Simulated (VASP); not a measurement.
# PbS (P4/mmm) in VASP: a series of runs

Runs on PbS. Level: LDA. Tasks: single point.

Program: VASP 6.6.1. These are calculated values, not measurements. Logs are shortened: lines on timing, memory, paths and dates and some standing lists are left out, and cuts for length are marked.

### 1 The cell of the first run

Symmetry: P4/mmm, No. 123, tetragonal system. Conventional cell: a = 3.361 Å, b = 3.361 Å, c = 3.946 Å, α = 90.00°, β = 90.00°, γ = 90.00°. Within 4.1 Å of Pb (site symmetry 4/mmm) lie 8 S at 3.09 Å and 6 Pb at 3.36 to 3.95 Å. Within 4.1 Å of S (site symmetry 4/mmm) lie 8 Pb at 3.09 Å and 6 S at 3.36 to 3.95 Å.

### 2 Single point, LDA (strain -0.080 along x and y, +0.080 along z)

INCAR

```
PREC = Accurate
ENCUT = 520
EDIFF = 1E-6
ISMEAR = 0
SIGMA = 0.15
LREAL = False
LASPH = True
NELM = 80
ALGO = Normal
ISIF = 2
LWAVE = False
LCHARG = True
LELF = True
LVHAR = True
NBANDS = 17
```

KPOINTS

```
Automatic mesh
0
Gamma
  14 14 14
```

POSCAR

```
PbS
1.0
    3.3613662800      0.0000000000      0.0000000000
    0.0000000000      3.3613662800      0.0000000000
    0.0000000000      0.0000000000      3.9459517200
Pb S
1 1
Direct
    0.0000000000      0.0000000000      0.0000000000
    0.5000000000      0.5000000000      0.5000000000
```

Potentials or basis: VASP PAW LDA potentials, release 64 (Pb_d, S).

The run is started by

```
$ cat potpaw_LDA.64/Pb_d/POTCAR potpaw_LDA.64/S/POTCAR > POTCAR
$ mpirun -np 1 vasp_std > vasp.out
```

OUTCAR:

```text
PREC = Accurate
   ENCUT = 520
   EDIFF = 1E-6
   ISMEAR = 0
   LREAL = False
   LASPH = True
   NELM = 80
   ISIF = 2

 ion  position               nearest neighbor table
   1  0.000  0.000  0.000-   2 3.09   2 3.09   2 3.09   2 3.09   2 3.09   2 3.09   2 3.09   2 3.09

   2  0.500  0.500  0.500-   1 3.09   1 3.09   1 3.09   1 3.09   1 3.09   1 3.09   1 3.09   1 3.09

  LATTYP: Found a simple tetragonal cell.
 ALAT       =     3.3613662800
 C/A-ratio  =     1.1739130435

  Lattice vectors:

 A1 = (   3.3613662800,   0.0000000000,   0.0000000000)
 A2 = (   0.0000000000,   3.3613662800,   0.0000000000)
 A3 = (   0.0000000000,   0.0000000000,   3.9459517200)

Analysis of symmetry for initial positions (statically):
=====================================================================
 Subroutine PRICEL returns:
 Original cell was already a primitive cell.

 Routine SETGRP: Setting up the symmetry group for a
 simple tetragonal supercell.

 Subroutine GETGRP returns: Found 16 space group operations
 (whereof 16 operations were pure point group operations)
 out of a pool of 16 trial point group operations.

The static configuration has the point symmetry D_4h.

Analysis of symmetry for dynamics (positions and initial velocities):
=====================================================================
 Subroutine PRICEL returns:
 Original cell was already a primitive cell.

 Routine SETGRP: Setting up the symmetry group for a
 simple tetragonal supercell.

 Subroutine GETGRP returns: Found 16 space group operations
 (whereof 16 operations were pure point group operations)
 out of a pool of 16 trial point group operations.

The dynamic configuration has the point symmetry D_4h.

 Subroutine INISYM returns: Found 16 space group operations
 (whereof 16 operations are pure point group operations),
 and found     1 'primitive' translations

----------------------------------------------------------------------------------------

                                     Primitive cell

  volume of cell :      44.5845

  direct lattice vectors                    reciprocal lattice vectors
     3.361366280  0.000000000  0.000000000     0.297498076  0.000000000  0.000000000
     0.000000000  3.361366280  0.000000000     0.000000000  0.297498076  0.000000000
     0.000000000  0.000000000  3.945951720     0.000000000  0.000000000  0.253424287

  length of vectors
     3.361366280  3.361366280  3.945951720     0.297498076  0.297498076  0.253424287

  position of ions in fractional coordinates (direct lattice)
     0.000000000  0.000000000  0.000000000
     0.500000000  0.500000000  0.500000000

  ion indices of the primitive-cell ions
   primitive index   ion index
                 1           1
                 2           2

----------------------------------------------------------------------------------------

 KPOINTS: Automatic mesh

Automatic generation of k-mesh.
 Grid dimensions read from file:
 generate k-points for:   14   14   14

 Generating k-lattice:

  Cartesian coordinates                     Fractional coordinates (reciprocal lattice)
     0.021249863  0.000000000  0.000000000     0.071428571  0.000000000  0.000000000
     0.000000000  0.021249863  0.000000000     0.000000000  0.071428571  0.000000000
     0.000000000  0.000000000  0.018101735     0.000000000  0.000000000  0.071428571

  Length of vectors
     0.021249863  0.021249863  0.018101735

  Shift w.r.t. Gamma in fractional coordinates (k-lattice)
     0.000000000  0.000000000  0.000000000

 Subroutine IBZKPT returns following result:
 ===========================================

 Found    288 irreducible k-points:

 Following reciprocal coordinates:
            Coordinates               Weight
  0.000000  0.000000  0.000000      1.000000
  0.071429  0.000000  0.000000      4.000000
  0.142857  0.000000  0.000000      4.000000
  0.214286  0.000000  0.000000      4.000000
  0.285714  0.000000  0.000000      4.000000
  0.357143  0.000000  0.000000      4.000000
[... 16 lines left out ...]
  0.285714  0.214286  0.000000      8.000000
  0.357143  0.214286  0.000000      8.000000
 [... further k-points ...]
   k-points           NKPTS =    288   k-points in BZ     NKDIM =    288   number of bands    NBANDS=     17
   number of dos      NEDOS =    301   number of ions     NIONS =      2
   total plane-waves  NPLWV =  23520
   dimension x,y,z NGX =    28 NGY =   28 NGZ =   30
   dimension x,y,z NGXF=    56 NGYF=   56 NGZF=   60
   ions per type =               1   1
   NGX,Y,Z   is equivalent  to a cutoff of  13.85, 13.85, 12.64 a.u.
   NGXF,Y,Z  is equivalent  to a cutoff of  27.70, 27.70, 25.28 a.u.
 SYSTEM =  unknown system
   PREC   = accura    normal or accurate (medium, high low for compatibility)
   ISTART =      0    job   : 0-new  1-cont  2-samecut
   ICHARG =      2    charge: 1-file 2-atom 10-const
   ISPIN  =      1    spin polarized calculation?
   LNONCOLLINEAR =      F non collinear calculations
   LSORBIT =      F    spin-orbit coupling
   LASPH  =      T    aspherical Exc in radial PAW
   ENCUT  =  520.0 eV  38.22 Ry    6.18 a.u.   6.25  6.25  7.34*2*pi/ulx,y,z
   NELM   =     80;   NELMIN=  2; NELMDL= -5     # of ELM steps
   EDIFF  = 0.1E-05   stopping-criterion for ELM
   LREAL  =      F    real-space projection
   EDIFFG = 0.1E-04   stopping-criterion for IOM
   NSW    =      0    number of steps for IOM
   IBRION =     -1    ionic relax: 0-MD 1-quasi-New 2-CG
   NFREE  =      0    steps in history (QN), initial steepest desc. (CG)
   ISIF   =      2    stress and relaxation
   ISYM   =      2    0-nonsym 1-usesym 2-fastsym
   POTIM  = 0.5000    time-step for ionic-motion
   TEBEG  =    0.0;   TEEND  =   0.0 temperature during run
   PSTRESS=    0.0 pullay stress
   NELECT =      20.0000    total number of electrons
   NUPDOWN=      -1.0000    fix difference up-down
   EMIN   =  10.00;   EMAX   =-10.00  energy-range for DOS
   EFERMI =   0.00;   METHOD = LEGACY
   ISMEAR =     0;   SIGMA  =   0.15  broadening in eV -4-tet -1-fermi 0-gaus
   EFERMI_NEDOS =   21; number of points for ismear=-14 and -15
   IALGO  =     38    algorithm
   IMIX   =      4    mixing-type and parameters
     AMIX     =   0.40;   BMIX     =  1.00
     AMIX_MAG =   1.60;   BMIX_MAG =  1.00
  volume/ion in A,a.u.               =      22.29       150.44
  Fermi-wavevector in a.u.,A,eV,Ry     =   1.253210  2.368223 21.368413  1.570534
  Thomas-Fermi vector in A             =   2.387073
   LORBIT       =      0    0 simple, 1 ext, 2 COOP (PROOUT), +10 PAW based schemes
   GGA     = CA    functional components
   LHFCALC =     F    Hartree Fock is set to
   AEXX    =    0.0000 exact exchange contribution
   IVDW    =     0    specifies the selected vdW correction
   LEPSILON=     F    determine dielectric tensor
   LRPA    =     F    only Hartree local field effects (RPA)
 non-spin polarized calculation
 Gauss-broadening in eV      SIGMA  =   0.15
  energy-cutoff  :      520.00
  volume of cell :       44.58
 maximum number of plane-waves:      1232
 NGX is ok and might be reduce to    28

 number of electron      20.0000005 magnetization

 Free energy of the ion-electron system (eV)
  ---------------------------------------------------
  ext. energy  EPLUGINS =         0.00000000
  ---------------------------------------------------
  free energy    TOTEN  =        -9.36451262 eV

  energy without entropy =       -9.35450131  energy(sigma->0) =       -9.35950697

 E-fermi :   7.0526     XC(G=0): -10.9092

 val. band max:        7.0365443960   @ k =   0.4286   0.4286   0.5000
 cond. band min:       7.0543054300   @ k =   0.3571   0.0000   0.3571
 fundamental gap:      0.0177610340
 Fermi energy:         7.0526007384

 k-point     1 :       0.0000    0.0000    0.0000
  band No.  band energies     occupation
      1     -10.0639      2.00000
      2      -9.8697      2.00000
      3      -9.6362      2.00000
      4      -9.6362      2.00000
      5      -9.6289      2.00000
      6      -6.8100      2.00000
[... 9 lines left out ...]
     16      19.5273      0.00000
     17      19.5273      0.00000

 k-point     2 :       0.0714    0.0000    0.0000
  band No.  band energies     occupation
      1     -10.0518      2.00000
      2      -9.8635      2.00000
      3      -9.6437      2.00000
      4      -9.6356      2.00000
      5      -9.6350      2.00000
      6      -6.7539      2.00000
[... 9 lines left out ...]
     16      19.2161      0.00000
     17      19.5280      0.00000

 k-point     3 :       0.1429    0.0000    0.0000
  band No.  band energies     occupation
      1     -10.0215      2.00000
      2      -9.8429      2.00000
      3      -9.6644      2.00000
      4      -9.6519      2.00000
      5      -9.6336      2.00000
      6      -6.5875      2.00000
[... 9 lines left out ...]
     16      18.9781      0.00000
     17      19.5298      0.00000

 k-point     4 :       0.2143    0.0000    0.0000
  band No.  band energies     occupation
      1      -9.9874      2.00000
      2      -9.8038      2.00000
      3      -9.6942      2.00000
      4      -9.6763      2.00000
      5      -9.6308      2.00000
      6      -6.3181      2.00000
[... 9 lines left out ...]
     16      19.0742      0.00000
     17      19.5324      0.00000

 k-point     5 :       0.2857    0.0000    0.0000
  band No.  band energies     occupation
      1      -9.9614      2.00000
      2      -9.7490      2.00000
      3      -9.7269      2.00000
      4      -9.7032      2.00000
      5      -9.6277      2.00000
      6      -5.9635      2.00000
[... 9 lines left out ...]
     16      19.0603      0.00000
     17      19.4603      0.00000

 k-point     6 :       0.3571    0.0000    0.0000
  band No.  band energies     occupation
      1      -9.9452      2.00000
      2      -9.7560      2.00000
      3      -9.7272      2.00000
      4      -9.6930      2.00000
      5      -9.6249      2.00000
      6      -5.5636      2.00000
[... 9 lines left out ...]
     16      19.5365      0.00000
     17      19.9464      0.00000

 k-point     7 :       0.4286    0.0000    0.0000
  band No.  band energies     occupation
      1      -9.9365      2.00000
      2      -9.7760      2.00000
      3      -9.7437      2.00000
      4      -9.6521      2.00000
      5      -9.6230      2.00000
      6      -5.2064      2.00000
[... 9 lines left out ...]
     16      19.5375      0.00000
     17      20.8575      0.00000

 k-point     8 :       0.5000    0.0000    0.0000
  band No.  band energies     occupation
      1      -9.9337      2.00000
      2      -9.7831      2.00000
      3      -9.7495      2.00000
      4      -9.6371      2.00000
      5      -9.6223      2.00000
      6      -5.0510      2.00000
[... 9 lines left out ...]
     16      19.5379      0.00000
     17      21.6810      0.00000
[... 203 lines left out ...]
      1      -9.8760      2.00000
      2      -9.7681      2.00000
      3      -9.7510      2.00000
      4      -9.6876      2.00000
      5      -9.6505      2.00000
      6      -5.3604      2.00000
[... 9 lines left out ...]
     16      17.8751      0.00000
     17      19.4519      0.00000

 k-point    20 :       0.4286    0.1429    0.0000
  band No.  band energies     occupation
      1      -9.8679      2.00000
      2      -9.7871      2.00000
      3      -9.7706      2.00000
      4      -9.6482      2.00000
      5      -9.6450      2.00000
      6      -5.0181      2.00000
[... 9 lines left out ...]
     16      18.2902      0.00000
     17      19.6375      0.00000

 k-point    21 :       0.5000    0.1429    0.0000
  band No.  band energies     occupation
      1      -9.8654      2.00000
      2      -9.7939      2.00000
      3      -9.7775      2.00000
      4      -9.6474      2.00000
      5      -9.6294      2.00000
      6      -4.8714      2.00000
[... 9 lines left out ...]
     16      18.5237      0.00000
     17      19.7103      0.00000

 k-point    22 :       0.2143    0.2143    0.0000
  band No.  band energies     occupation
      1      -9.8619      2.00000
      2      -9.7826      2.00000
      3      -9.7412      2.00000
      4      -9.6908      2.00000
      5      -9.6818      2.00000
      6      -5.8362      2.00000
[... 9 lines left out ...]
     16      17.1568      0.00000
     17      17.2044      0.00000

 k-point    23 :       0.2857    0.2143    0.0000
  band No.  band energies     occupation
      1      -9.8191      2.00000
      2      -9.7788      2.00000
      3      -9.7400      2.00000
      4      -9.7181      2.00000
      5      -9.6812      2.00000
      6      -5.4968      2.00000
[... 9 lines left out ...]
     16      17.0821      0.00000
     17      18.3247      0.00000

 k-point    24 :       0.3571    0.2143    0.0000
  band No.  band energies     occupation
      1      -9.8121      2.00000
      2      -9.8019      2.00000
      3      -9.7458      2.00000
      4      -9.6804      2.00000
      5      -9.6775      2.00000
      6      -5.1238      2.00000
[... 9 lines left out ...]
     16      17.3997      0.00000
     17      19.4809      0.00000

 [... further k-points ...]

------------------------ aborting loop because EDIFF is reached ----------------------------------------

  FORCE on cell =-STRESS in cart. coord.  units (eV):
  Direction    XX          YY          ZZ          XY          YZ          ZX
  --------------------------------------------------------------------------------------
  -------------------------------------------------------------------------------------
  Total        1.3131941      1.3131941     -2.4023138      0.0000000      0.0000000     -0.0000000
  in kB       47.1906598     47.1906598    -86.3290316      0.0000000      0.0000000     -0.0000000
  external PRESSURE =       2.6840960 kB  Pullay stress =       0.0000000 kB

 VOLUME and BASIS-vectors are now :
 -----------------------------------------------------------------------------
  energy-cutoff  :      520.00
  volume of cell :       44.58
      direct lattice vectors                 reciprocal lattice vectors
     3.361366280  0.000000000  0.000000000     0.297498076  0.000000000  0.000000000
     0.000000000  3.361366280  0.000000000     0.000000000  0.297498076  0.000000000
     0.000000000  0.000000000  3.945951720     0.000000000  0.000000000  0.253424287

 POSITION                                       TOTAL-FORCE (eV/Angst)
 -----------------------------------------------------------------------------------
      0.00000      0.00000      0.00000         0.000000      0.000000      0.000000
      1.68068      1.68068      1.97298         0.000000      0.000000      0.000000
 -----------------------------------------------------------------------------------
    total drift:                               -0.000000      0.000000      0.000000

  FREE ENERGIE OF THE ION-ELECTRON SYSTEM (eV)
  ---------------------------------------------------
  free  energy   TOTEN  =        -9.3645126226 eV

  energy  without entropy=       -9.3545013111  energy(sigma->0) =       -9.35950697
```

Run time: 75 s. Hardware: 1 thread of Intel Xeon 6975P-C (Granite Rapids), shared host; peak memory 0.31 GiB.

What came out:

```
Free energy            : -9.3645 eV
Pressure               : 0.3 GPa
Band gap on the k mesh : zero (bands 10 and 11 overlap by 1.71 eV)
```

Caveat: the cell differs from its parent crystal (strain -0.080 along x and y, +0.080 along z); the stress differs along the axes, from -9 to 5 GPa; spin-orbit coupling is left out, which moves the levels of the heavy elements.

### 3 Single point, LDA (strain +0.080 along x and y, -0.080 along z)

INCAR

```
  PREC = Accurate
  ENCUT = 520
  EDIFF = 1E-6
  ISMEAR = 0
  SIGMA = 0.15
  LREAL = False
  LASPH = True
  NELM = 80
  ALGO = Normal
  ISIF = 2
  LWAVE = False
  LCHARG = False
  NBANDS = 17
```

KPOINTS

```
regular mesh
0
Gamma
  14 14 14
```

POSCAR

```
PbS
1.0
    3.9459517200      0.0000000000      0.0000000000
    0.0000000000      3.9459517200      0.0000000000
    0.0000000000      0.0000000000      3.3613662800
Pb S
1 1
Direct
    0.0000000000      0.0000000000      0.0000000000
    0.5000000000      0.5000000000      0.5000000000
```

Potentials or basis: VASP PAW LDA potentials, release 64 (Pb_d, S).

The run is started by

```
$ cat potpaw_LDA.64/Pb_d/POTCAR potpaw_LDA.64/S/POTCAR > POTCAR
$ mpirun -np 1 vasp_std > vasp.out
```

OUTCAR:

```text
PREC = Accurate
   ENCUT = 520
   EDIFF = 1E-6
   ISMEAR = 0
   LREAL = False
   LASPH = True
   NELM = 80
   ISIF = 2

 ion  position               nearest neighbor table
   1  0.000  0.000  0.000-   2 3.26   2 3.26   2 3.26   2 3.26   2 3.26   2 3.26   2 3.26   2 3.26

   2  0.500  0.500  0.500-   1 3.26   1 3.26   1 3.26   1 3.26   1 3.26   1 3.26   1 3.26   1 3.26

  LATTYP: Found a simple tetragonal cell.
 ALAT       =     3.9459517200
 C/A-ratio  =     0.8518518519

  Lattice vectors:

[... 669 lines left out ...]

  FORCE on cell =-STRESS in cart. coord.  units (eV):
  Direction    XX          YY          ZZ          XY          YZ          ZX
  --------------------------------------------------------------------------------------
  -------------------------------------------------------------------------------------
  Total       -3.4455714     -3.4455714     -0.5593168      0.0000000      0.0000000      0.0000000
  in kB     -105.4757117   -105.4757117    -17.1217878      0.0000000      0.0000000      0.0000000
  external PRESSURE =     -76.0244038 kB  Pullay stress =       0.0000000 kB

 VOLUME and BASIS-vectors are now :
 -----------------------------------------------------------------------------
  energy-cutoff  :      520.00
  volume of cell :       52.34
      direct lattice vectors                 reciprocal lattice vectors
     3.945951720  0.000000000  0.000000000     0.253424287  0.000000000  0.000000000
     0.000000000  3.945951720  0.000000000     0.000000000  0.253424287  0.000000000
     0.000000000  0.000000000  3.361366280     0.000000000  0.000000000  0.297498076

 POSITION                                       TOTAL-FORCE (eV/Angst)
 -----------------------------------------------------------------------------------
      0.00000      0.00000      0.00000         0.000000      0.000000      0.000000
      1.97298      1.97298      1.68068         0.000000      0.000000      0.000000
 -----------------------------------------------------------------------------------
    total drift:                                0.000000     -0.000000     -0.000000

  FREE ENERGIE OF THE ION-ELECTRON SYSTEM (eV)
  ---------------------------------------------------
  free  energy   TOTEN  =        -9.1885328624 eV

  energy  without entropy=       -9.1808082990  energy(sigma->0) =       -9.18467058
```

Run time: 87 s. Hardware: 1 thread of Intel Xeon 6975P-C (Granite Rapids), shared host; peak memory 0.34 GiB.

What came out:

```yaml
Free_energy: -9.1885 eV
Pressure: -7.6 GPa
Band_gap_on_the_k_mesh: zero (bands 10 and 11 overlap by 1.83 eV)
```

Caveat: the cell differs from its parent crystal (strain +0.080 along x and y, -0.080 along z); the stress differs along the axes, from -11 to -2 GPa; spin-orbit coupling is left out, which moves the levels of the heavy elements.

[end of part 1 of 2]
